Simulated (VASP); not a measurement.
Tl: relaxation of cell and atoms with r2SCAN

Crystal: Tl.

```
Tl
1.0
    -1.91378    1.91378    1.91378
     1.91378   -1.91378    1.91378
     1.91378    1.91378   -1.91378
Tl
1
Cartesian
  0.0000 0.0000 0.0000
```

This isn't the form of Tl at room conditions, which is hcp.

```json
{"Program": "VASP 6.6.1", "Task": "relaxation of cell and atoms", "Functional": "r2SCAN", "Potentials or basis": "VASP PAW PBE potentials, release 64 (Tl_d)", "Cutoff": "600 eV", "k mesh": "12 × 12 × 12", "Occupations": "fermi-dirac, width 0.1 eV", "Spin": "no spin polarisation", "Dipole correction": "no", "Further INCAR settings": "ALGO = Normal; EDIFF = 1e-06; IBRION = 2; EDIFFG = -0.01; NSW = 80; ISIF = 3"}
```

```
Relaxed volume                        : 30.03 Å³/atom
Relaxed cell                          : a = 3.391 Å, b = 3.391 Å, c = 3.391 Å, α = 109.47°, β = 109.47°, γ = 109.47°
Space group after relaxing (to 0.1 Å) : Im-3m (No. 229)
Energy gained by relaxing             : 16.5 meV/atom
Ionic steps                           : 2
Pressure after relaxing               : -0.1 GPa
Band gap on the k mesh                : zero (an odd number of electrons rules out a gap without spin polarisation)
```

The path:
| step | energy change (eV) | largest force (eV/Å) | pressure (GPa) | volume (Å³) |
| --- | --- | --- | --- | --- |
| 1 | 0.0000 | 0.0000 | 2.74 | 28.04 |
| 2 | -0.0165 | 0.0000 | -0.05 | 30.03 |

Final structure:
```
Tl
1.0
    -1.95801    1.95801    1.95801
     1.95801   -1.95801    1.95801
     1.95801    1.95801   -1.95801
Tl
1
Direct
  0.00000 0.00000 0.00000
```

Levels at points of the mesh, in eV from the Fermi level:
| k point | band 3 | band 4 | band 5 | band 6 | band 7 | band 8 | band 9 | band 10 |
| --- | --- | --- | --- | --- | --- | --- | --- | --- |
| (0.00, 0.00, 0.00) | -12.17 | -11.77 | -11.77 | -10.11 | 10.62 | 10.62 | 10.62 | 12.94 |
| (0.50, 0.00, 0.00) | -11.80 | -11.77 | -11.51 | -5.30 | -2.57 | 5.79 | 7.33 | 10.31 |
| (0.50, 0.50, 0.50) | -11.57 | -11.57 | -11.57 | -1.99 | 1.49 | 1.49 | 1.49 | 6.81 |

Wall time 4.4 min on 1 thread of Intel Xeon 8259CL, on a shared host, peak memory 0.19 GiB.

Caveat: the PAW data sets were made with another functional, which shifts forces and pressure a little; spin-orbit coupling is left out, which moves the levels of the heavy elements.
